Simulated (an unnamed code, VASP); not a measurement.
## Ir: VASP beside the unnamed code

```
Ir
1.0
     0.00000    2.21613    1.44049
     2.21613    0.00000    1.44049
     2.21613    2.21613    0.00000
Ir
1
Direct
  0.00000 0.00000 0.00000
```

Alike in both runs: task single point; functional PBEsol; k mesh 24 × 24 × 24; occupations gaussian, width 0.15 eV; no spin polarisation.

|  | VASP | unnamed code |
| --- | --- | --- |
| version | VASP 6.6.1 | unnamed code |
| potentials or method | VASP PAW PBE potentials, release 64 (Ir_sv_GW) | scalar-relativistic, plane waves, PAW |
| plane-wave cutoff (eV) | 560 | 420 |
| valence electrons in the cell | 17 | 17 |

|  | VASP | unnamed code | unnamed code less VASP |
| --- | --- | --- | --- |
| gap on the k mesh at the Fermi level (eV) | none | none | - |
| pressure (GPa) | 6.7 | 8.6 | +1.87 |
| traceless stress, the component that is largest in VASP (GPa) | -24.92 | -24.99 | -0.072 |

VASP's potentials were made for PBE, not for PBEsol. A gap of «none» marks a metal or a gap that the smearing closes.

Neither program's run includes spin-orbit coupling.

Cost of the runs:

- unnamed code: 11 s of wall time on 1 thread of an Intel Xeon Platinum 8259CL (Skylake/Cascade Lake), started by `dft run input.yaml --threads 1 --pin off --max-ram 2560MiB --backend cpu --events-out ev --progress --plain --runs-dir out`.

Each run was timed once on a shared host, so it is rough. A time includes anything else that the run computed. The unnamed code was a development build. These times show the scale of the cost.
